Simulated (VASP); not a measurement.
Write the native input for VASP 6.6.1 that does the following.

* Task: single point
* Functional: PBEsol
* Potentials or basis: VASP PAW PBE potentials, release 64 (W_sv, Te)
* Cutoff: 520 eV
* k mesh: 14 × 14 × 14
* Occupations: gaussian, width 0.1 eV
* Spin: collinear spin
* Starting moments: [0.61, 0.0] μB
* Fixed moment: 0.75 μB
* Dipole correction: no
* Further INCAR settings: ALGO = Normal; EDIFF = 1e-06; NBANDS = 21

The structure of TeW lies in POSCAR:

```
TeW
1.0
    0.0000000000      2.7828287135      2.7828287135
    2.7828287135      0.0000000000      2.7828287135
    2.7828287135      2.7828287135      0.0000000000
W Te
1 1
Direct
    0.0000000000      0.0000000000      0.0000000000
    0.5000000000      0.5000000000      0.5000000000
```

One way to write it, as run:

INCAR

```
  PREC = Accurate
  ENCUT = 520
  EDIFF = 1E-6
  ISMEAR = 0
  SIGMA = 0.1
  LREAL = False
  LASPH = True
  NELM = 150
  ALGO = Normal
  ISIF = 2
  LWAVE = False
  LCHARG = False
  ISPIN = 2
  MAGMOM = 0.61 0
  LORBIT = 11
  NUPDOWN = 0.75
  LMAXMIX = 4
  GGA = PS
  NBANDS = 21
```

KPOINTS

```
regular mesh
0
Gamma
  14 14 14
```

Potentials or basis: VASP PAW PBE potentials, release 64 (W_sv, Te).

Command:

```bash
$ cat potpaw_PBE.64/W_sv/POTCAR potpaw_PBE.64/Te/POTCAR > POTCAR
$ mpirun -np 1 vasp_std > vasp.out
```

It gave:

- Pressure: -2.5 GPa
- Net moment: 0.75 μB per cell
- Site moments: W +0.61; Te -0.01 μB
- Valence electrons inside the program's atomic spheres: W 11.95; Te 3.47

Caveat: the PAW data sets were made with another functional, which shifts forces and pressure a little; the total moment is fixed, so each spin has its own Fermi level and the state may be an excited one.

Run time: 83 s on 1 thread of Intel(R) Xeon(R) 6975P-C (Granite Rapids), with other jobs on the host, peak memory 0.29 GiB.
